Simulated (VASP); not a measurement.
# GaAs (R3m) in VASP: a series of runs

The runs below take GaAs through single point, with PBEsol.

Everything below comes from runs of VASP 6.6.1. Logs are shortened: lines on timing, memory, paths and dates and some standing lists are left out, and cuts for length are marked.

## Step 1: The cell of the first run

Symmetry: R3m, No. 160, trigonal system. Conventional cell: a = 4.009 Å, b = 4.009 Å, c = 9.704 Å, α = 90.00°, β = 90.00°, γ = 120.00°. Ga (site symmetry 3m) has 4 As at 2.44 to 2.45 Å within 3.2 Å. Within 3.2 Å of As (site symmetry 3m) lie 4 Ga at 2.44 to 2.45 Å.

## Step 2: Single point, PBEsol

Contents of INCAR:

```
SYSTEM = GaAs
ALGO = Normal
EDIFF = 1E-6
ENCUT = 500
GGA = PS
GGA_COMPAT = .False.
ISIF = 2
ISMEAR = 0
LASPH = .True.
LCHARG = .False.
LREAL = .False.
LWAVE = .False.
NBANDS = 16
NELM = 120
PREC = Accurate
SIGMA = 0.01
```

Contents of KPOINTS:

```
k-points
0
Gamma
  6 6 6
  0 0 0
```

Contents of POSCAR:

```
GaAs
1.0
   -0.0224346041      2.8124404314      2.8124404314
    2.8124404314     -0.0224346041      2.8124404314
    2.8124404314      2.8124404314     -0.0224346041
Ga As
1 1
Direct
   -0.0005761526     -0.0005761526     -0.0005761526
    0.2505761526      0.2505761526      0.2505761526
```

Potentials or basis: VASP PAW PBE potentials, release 64 (Ga_d, As).

The run is started by

```console
cat potpaw_PBE.64/Ga_d/POTCAR potpaw_PBE.64/As/POTCAR > POTCAR
mpirun -np 1 vasp_std > vasp.out
```

OUTCAR:

```text
SYSTEM = GaAs
   EDIFF = 1E-6
   ENCUT = 500
   GGA = PS
   ISIF = 2
   ISMEAR = 0
   LASPH = .True.
   LREAL = .False.
   NELM = 120
   PREC = Accurate

 ion  position               nearest neighbor table
   1  0.999  0.999  0.999-   2 2.44   2 2.45   2 2.45   2 2.45
   2  0.251  0.251  0.251-   1 2.44   1 2.45   1 2.45   1 2.45

  LATTYP: Found a trigonal (rhomboedric) cell.
 ALAT       =     3.9774546725
 COS(alpha) =     0.4920074294

  Lattice vectors:

 A1 = (  -0.0224346041,   2.8124404314,   2.8124404314)
 A2 = (   2.8124404314,  -0.0224346041,   2.8124404314)
 A3 = (   2.8124404314,   2.8124404314,  -0.0224346041)

Analysis of symmetry for initial positions (statically):
=====================================================================
 Subroutine PRICEL returns:
 Original cell was already a primitive cell.

 Routine SETGRP: Setting up the symmetry group for a
 trigonal (rhombohedral) supercell.

 Subroutine GETGRP returns: Found  6 space group operations
 (whereof  6 operations were pure point group operations)
 out of a pool of 12 trial point group operations.

The static configuration has the point symmetry C_3v.

Analysis of symmetry for dynamics (positions and initial velocities):
=====================================================================
 Subroutine PRICEL returns:
 Original cell was already a primitive cell.

 Routine SETGRP: Setting up the symmetry group for a
 trigonal (rhombohedral) supercell.

 Subroutine GETGRP returns: Found  6 space group operations
 (whereof  6 operations were pure point group operations)
 out of a pool of 12 trial point group operations.

The dynamic configuration has the point symmetry C_3v.

 Subroutine INISYM returns: Found  6 space group operations
 (whereof  6 operations are pure point group operations),
 and found     1 'primitive' translations

----------------------------------------------------------------------------------------

                                     Primitive cell

  volume of cell :      45.0242

  direct lattice vectors                    reciprocal lattice vectors
    -0.022434604  2.812440431  2.812440431    -0.175668338  0.177080897  0.177080897
     2.812440431 -0.022434604  2.812440431     0.177080897 -0.175668338  0.177080897
     2.812440431  2.812440431 -0.022434604     0.177080897  0.177080897 -0.175668338

  length of vectors
     3.977454673  3.977454673  3.977454673     0.305899744  0.305899744  0.305899744

  position of ions in fractional coordinates (direct lattice)
     0.999423847  0.999423847  0.999423847
     0.250576153  0.250576153  0.250576153

  ion indices of the primitive-cell ions
   primitive index   ion index
                 1           1
                 2           2

----------------------------------------------------------------------------------------

 KPOINTS: k-points

Automatic generation of k-mesh.
 Grid dimensions read from file:
 generate k-points for:    6    6    6

 Generating k-lattice:

  Cartesian coordinates                     Fractional coordinates (reciprocal lattice)
    -0.029278056  0.029513483  0.029513483     0.166666667  0.000000000 -0.000000000
     0.029513483 -0.029278056  0.029513483     0.000000000  0.166666667 -0.000000000
     0.029513483  0.029513483 -0.029278056     0.000000000  0.000000000  0.166666667

  Length of vectors
     0.050983291  0.050983291  0.050983291

  Shift w.r.t. Gamma in fractional coordinates (k-lattice)
     0.000000000  0.000000000  0.000000000

 Subroutine IBZKPT returns following result:
 ===========================================

 Found     32 irreducible k-points:

 Following reciprocal coordinates:
            Coordinates               Weight
  0.000000  0.000000  0.000000      1.000000
  0.166667  0.000000  0.000000      6.000000
  0.333333 -0.000000 -0.000000      6.000000
  0.500000 -0.000000 -0.000000      3.000000
  0.166667  0.166667  0.000000      6.000000
  0.333333  0.166667  0.000000     12.000000
[... 16 lines left out ...]
  0.500000  0.500000  0.166667      6.000000
 -0.333333  0.500000  0.166667     12.000000
 [... further k-points ...]
   k-points           NKPTS =     32   k-points in BZ     NKDIM =     32   number of bands    NBANDS=     16
   number of dos      NEDOS =    301   number of ions     NIONS =      2
   total plane-waves  NPLWV =  27000
   dimension x,y,z NGX =    30 NGY =   30 NGZ =   30
   dimension x,y,z NGXF=    60 NGYF=   60 NGZF=   60
   ions per type =               1   1
   NGX,Y,Z   is equivalent  to a cutoff of  12.54, 12.54, 12.54 a.u.
   NGXF,Y,Z  is equivalent  to a cutoff of  25.08, 25.08, 25.08 a.u.
 SYSTEM =  GaAs
   PREC   = accura    normal or accurate (medium, high low for compatibility)
   ISTART =      0    job   : 0-new  1-cont  2-samecut
   ICHARG =      2    charge: 1-file 2-atom 10-const
   ISPIN  =      1    spin polarized calculation?
   LNONCOLLINEAR =      F non collinear calculations
   LSORBIT =      F    spin-orbit coupling
   LASPH  =      T    aspherical Exc in radial PAW
   ENCUT  =  500.0 eV  36.75 Ry    6.06 a.u.   7.25  7.25  7.25*2*pi/ulx,y,z
   NELM   =    120;   NELMIN=  2; NELMDL= -5     # of ELM steps
   EDIFF  = 0.1E-05   stopping-criterion for ELM
   LREAL  =      F    real-space projection
   EDIFFG = 0.1E-04   stopping-criterion for IOM
   NSW    =      0    number of steps for IOM
   IBRION =     -1    ionic relax: 0-MD 1-quasi-New 2-CG
   NFREE  =      0    steps in history (QN), initial steepest desc. (CG)
   ISIF   =      2    stress and relaxation
   ISYM   =      2    0-nonsym 1-usesym 2-fastsym
   POTIM  = 0.5000    time-step for ionic-motion
   TEBEG  =    0.0;   TEEND  =   0.0 temperature during run
   PSTRESS=    0.0 pullay stress
   NELECT =      18.0000    total number of electrons
   NUPDOWN=      -1.0000    fix difference up-down
   EMIN   =  10.00;   EMAX   =-10.00  energy-range for DOS
   EFERMI =   0.00;   METHOD = LEGACY
   ISMEAR =     0;   SIGMA  =   0.01  broadening in eV -4-tet -1-fermi 0-gaus
   EFERMI_NEDOS =   21; number of points for ismear=-14 and -15
   IALGO  =     38    algorithm
   IMIX   =      4    mixing-type and parameters
     AMIX     =   0.40;   BMIX     =  1.00
     AMIX_MAG =   1.60;   BMIX_MAG =  1.00
  volume/ion in A,a.u.               =      22.51       151.92
  Fermi-wavevector in a.u.,A,eV,Ry     =   1.206009  2.279026 19.789093  1.454457
  Thomas-Fermi vector in A             =   2.341689
   LORBIT       =      0    0 simple, 1 ext, 2 COOP (PROOUT), +10 PAW based schemes
   GGA     = PS    functional components
   LHFCALC =     F    Hartree Fock is set to
   AEXX    =    0.0000 exact exchange contribution
   IVDW    =     0    specifies the selected vdW correction
   LEPSILON=     F    determine dielectric tensor
   LRPA    =     F    only Hartree local field effects (RPA)
 non-spin polarized calculation
 Gauss-broadening in eV      SIGMA  =   0.01
  energy-cutoff  :      500.00
  volume of cell :       45.02
 maximum number of plane-waves:      1164
 NGX is ok and might be reduce to    30
   NGX = 15   NGY = 15   NGZ = 15

 number of electron      17.9999997 magnetization

 Free energy of the ion-electron system (eV)
  ---------------------------------------------------
  ext. energy  EPLUGINS =         0.00000000
  ---------------------------------------------------
  free energy    TOTEN  =        -9.06393978 eV

  energy without entropy =       -9.06393978  energy(sigma->0) =       -9.06393978

 E-fermi :   4.0126     XC(G=0):  -9.7844

 val. band max:        3.9067511904   @ k =   0.0000   0.0000   0.0000
 cond. band min:       4.3218361974   @ k =   0.0000   0.0000   0.0000
 fundamental gap:      0.4150850070
 Fermi energy:         4.0126297846

 k-point     1 :       0.0000    0.0000    0.0000
  band No.  band energies     occupation
      1     -10.9474      2.00000
      2     -10.9474      2.00000
      3     -10.9474      2.00000
      4     -10.8668      2.00000
      5     -10.8668      2.00000
      6      -8.9317      2.00000
[... 8 lines left out ...]
     15      13.9594      0.00000
     16      13.9594      0.00000

 k-point     2 :       0.1667    0.0000    0.0000
  band No.  band energies     occupation
      1     -10.9705      2.00000
      2     -10.9414      2.00000
      3     -10.9414      2.00000
      4     -10.8672      2.00000
      5     -10.8668      2.00000
      6      -8.6100      2.00000
[... 8 lines left out ...]
     15      12.8015      0.00000
     16      12.8900      0.00000

 k-point     3 :       0.3333   -0.0000   -0.0000
  band No.  band energies     occupation
      1     -11.0106      2.00000
      2     -10.9315      2.00000
      3     -10.9313      2.00000
      4     -10.8658      2.00000
      5     -10.8647      2.00000
      6      -7.7787      2.00000
[... 8 lines left out ...]
     15      13.3689      0.00000
     16      13.5626      0.00000

 k-point     4 :       0.5000   -0.0000   -0.0000
  band No.  band energies     occupation
      1     -11.0285      2.00000
      2     -10.9279      2.00000
      3     -10.9276      2.00000
      4     -10.8638      2.00000
      5     -10.8623      2.00000
      6      -7.1565      2.00000
[... 8 lines left out ...]
     15      15.5268      0.00000
     16      15.7491      0.00000
[... 324 lines left out ...]
 k-point    22 :      -0.1667    0.3333    0.1667
  band No.  band energies     occupation
      1     -11.0346      2.00000
      2     -10.9199      2.00000
      3     -10.9127      2.00000
      4     -10.8776      2.00000
      5     -10.8609      2.00000
      6      -7.1112      2.00000
[... 8 lines left out ...]
     15      14.8421      0.00000
     16      16.8398      0.00000

 k-point    23 :       0.5000    0.5000    0.1667
  band No.  band energies     occupation
      1     -11.0513      2.00000
      2     -10.9088      2.00000
      3     -10.9035      2.00000
      4     -10.8851      2.00000
      5     -10.8569      2.00000
      6      -6.6360      2.00000
[... 8 lines left out ...]
     15      16.1708      0.00000
     16      16.7500      0.00000

 k-point    24 :      -0.3333    0.5000    0.1667
  band No.  band energies     occupation
      1     -11.0520      2.00000
      2     -10.9110      2.00000
      3     -10.9015      2.00000
      4     -10.8822      2.00000
      5     -10.8596      2.00000
      6      -6.3464      2.00000
[... 8 lines left out ...]
     15      16.0285      0.00000
     16      17.1119      0.00000

 [... further k-points ...]

------------------------ aborting loop because EDIFF is reached ----------------------------------------

  FORCE on cell =-STRESS in cart. coord.  units (eV):
  Direction    XX          YY          ZZ          XY          YZ          ZX
  --------------------------------------------------------------------------------------
  -------------------------------------------------------------------------------------
  Total        0.1626709      0.1626709      0.1626709      0.1217794      0.1217794      0.1217794
  in kB        5.7886178      5.7886178      5.7886178      4.3335015      4.3335015      4.3335015
  external PRESSURE =       5.7886178 kB  Pullay stress =       0.0000000 kB

 VOLUME and BASIS-vectors are now :
 -----------------------------------------------------------------------------
  energy-cutoff  :      500.00
  volume of cell :       45.02
      direct lattice vectors                 reciprocal lattice vectors
    -0.022434604  2.812440431  2.812440431    -0.175668338  0.177080897  0.177080897
     2.812440431 -0.022434604  2.812440431     0.177080897 -0.175668338  0.177080897
     2.812440431  2.812440431 -0.022434604     0.177080897  0.177080897 -0.175668338

 POSITION                                       TOTAL-FORCE (eV/Angst)
 -----------------------------------------------------------------------------------
      5.59922      5.59922      5.59922         0.001033      0.001033      0.001033
      1.40384      1.40384      1.40384        -0.001033     -0.001033     -0.001033
 -----------------------------------------------------------------------------------
    total drift:                                0.000144      0.000144      0.000144

  FREE ENERGIE OF THE ION-ELECTRON SYSTEM (eV)
  ---------------------------------------------------
  free  energy   TOTEN  =        -9.0639397804 eV

  energy  without entropy=       -9.0639397804  energy(sigma->0) =       -9.06393978
```

Run time: 12 s. Hardware: 1 thread of AMD EPYC 9R45 (Zen 5), shared host; peak memory 0.15 GiB.

Results:

| Quantity | Value |
| --- | --- |
| Free energy | -9.0639 eV |
| Pressure | 0.6 GPa |
| Band gap on the k mesh | 0.41 eV |

Stress tensor (GPa, compression positive):
```
0.58 0.43 0.43
0.43 0.58 0.43
0.43 0.43 0.58
```

Caveat: the PAW data sets were made with another functional, which shifts forces and pressure a little. A k mesh can miss the band edges.

## Step 3: Single point, PBEsol

Contents of INCAR:

```
  PREC = Accurate
  ENCUT = 500
  EDIFF = 1E-6
  ISMEAR = 0
  SIGMA = 0.01
  LREAL = False
  LASPH = True
  NELM = 120
  ALGO = Normal
  ISIF = 2
  LWAVE = False
  LCHARG = False
  GGA = PS
  NBANDS = 16
  GGA_COMPAT = False
```

Contents of KPOINTS:

```
regular mesh
0
Gamma
  6 6 6
```

POSCAR is that of step 2.

Potentials or basis: VASP PAW PBE potentials, release 64 (Ga_d, As).

The run is started by

```console
cat potpaw_PBE.64/Ga_d/POTCAR potpaw_PBE.64/As/POTCAR > POTCAR
mpirun -np 1 vasp_std > vasp.out
```

OUTCAR:

```text
PREC = Accurate
   ENCUT = 500
   EDIFF = 1E-6
   ISMEAR = 0
   LREAL = False
   LASPH = True
   NELM = 120
   ISIF = 2
   GGA = PS

 ion  position               nearest neighbor table
   1  0.999  0.999  0.999-   2 2.44   2 2.45   2 2.45   2 2.45
   2  0.251  0.251  0.251-   1 2.44   1 2.45   1 2.45   1 2.45

  LATTYP: Found a trigonal (rhomboedric) cell.
 ALAT       =     3.9774546725
 COS(alpha) =     0.4920074294

  Lattice vectors:

 A1 = (  -0.0224346041,   2.8124404314,   2.8124404314)
 A2 = (   2.8124404314,  -0.0224346041,   2.8124404314)
 A3 = (   2.8124404314,   2.8124404314,  -0.0224346041)

Analysis of symmetry for initial positions (statically):
=====================================================================
 Subroutine PRICEL returns:
 Original cell was already a primitive cell.

 Routine SETGRP: Setting up the symmetry group for a
 trigonal (rhombohedral) supercell.

 Subroutine GETGRP returns: Found  6 space group operations
 (whereof  6 operations were pure point group operations)
 out of a pool of 12 trial point group operations.

The static configuration has the point symmetry C_3v.
[... 161 lines left out ...]

 E-fermi :   4.0126     XC(G=0):  -9.7844

 val. band max:        3.9067511904   @ k =   0.0000   0.0000   0.0000
 cond. band min:       4.3218361974   @ k =   0.0000   0.0000   0.0000
 fundamental gap:      0.4150850070
 Fermi energy:         4.0126297846

 k-point     1 :       0.0000    0.0000    0.0000
  band No.  band energies     occupation
      1     -10.9474      2.00000
      2     -10.9474      2.00000
      3     -10.9474      2.00000
      4     -10.8668      2.00000
      5     -10.8668      2.00000
      6      -8.9317      2.00000
[... 433 lines left out ...]
      3     -10.9015      2.00000
      4     -10.8822      2.00000
      5     -10.8596      2.00000
      6      -6.3464      2.00000
[... 8 lines left out ...]
     15      16.0285      0.00000
     16      17.1119      0.00000

 [... further k-points ...]

------------------------ aborting loop because EDIFF is reached ----------------------------------------

  FORCE on cell =-STRESS in cart. coord.  units (eV):
  Direction    XX          YY          ZZ          XY          YZ          ZX
  --------------------------------------------------------------------------------------
  -------------------------------------------------------------------------------------
  Total        0.1626709      0.1626709      0.1626709      0.1217794      0.1217794      0.1217794
  in kB        5.7886178      5.7886178      5.7886178      4.3335015      4.3335015      4.3335015
  external PRESSURE =       5.7886178 kB  Pullay stress =       0.0000000 kB

 VOLUME and BASIS-vectors are now :
 -----------------------------------------------------------------------------
  energy-cutoff  :      500.00
  volume of cell :       45.02
      direct lattice vectors                 reciprocal lattice vectors
    -0.022434604  2.812440431  2.812440431    -0.175668338  0.177080897  0.177080897
     2.812440431 -0.022434604  2.812440431     0.177080897 -0.175668338  0.177080897
     2.812440431  2.812440431 -0.022434604     0.177080897  0.177080897 -0.175668338

 POSITION                                       TOTAL-FORCE (eV/Angst)
 -----------------------------------------------------------------------------------
      5.59922      5.59922      5.59922         0.001033      0.001033      0.001033
      1.40384      1.40384      1.40384        -0.001033     -0.001033     -0.001033
 -----------------------------------------------------------------------------------
    total drift:                                0.000144      0.000144      0.000144

  FREE ENERGIE OF THE ION-ELECTRON SYSTEM (eV)
  ---------------------------------------------------
  free  energy   TOTEN  =        -9.0639397804 eV

  energy  without entropy=       -9.0639397804  energy(sigma->0) =       -9.06393978
```

stdout:

```text
POSCAR found type information on POSCAR GaAs
 POSCAR found :  2 types and       2 ions
 scaLAPACK will be used
 -----------------------------------------------------------------------------
|                                                                             |
|                                                                             |
|     You enforced a specific xc type in the INCAR file but a different       |
|     I HOPE YOU KNOW WHAT YOU ARE DOING!                                     |
|                                                                             |
 -----------------------------------------------------------------------------

 LDA part: xc-table for (Slater+PW92), standard interpolation
 POSCAR, INCAR and KPOINTS ok, starting setup
 FFT: planning ... GRIDC
 FFT: planning ... GRID_SOFT
 FFT: planning ... GRID
 WAVECAR not read
 entering main loop
```

Wall time 12 s (1 thread of AMD EPYC 9R45 (Zen 5), shared host); peak memory 0.15 GiB.

Results:

| Item | Value |
| --- | --- |
| Free energy | -9.0639 eV |
| Pressure | 0.6 GPa |
| Band gap on the k mesh | 0.41 eV |

Levels at points of the mesh, in eV from the valence-band top:
```csv
k point,band 7,band 8,band 9,band 10,band 11,band 12
"(0.00, 0.00, 0.00)",-0.09,-0.09,0.00,0.41,3.58,3.58
"(0.50, 0.00, 0.00)",-6.77,-1.22,-1.17,0.91,4.52,4.56
"(0.50, 0.50, 0.00)",-6.93,-2.82,-2.73,1.26,1.52,10.05
"(0.50, 0.50, 0.50)",-6.74,-1.27,-1.27,0.76,4.46,4.46
```

Caveat: the PAW data sets were made with another functional, which shifts forces and pressure a little. A k mesh can miss the band edges.
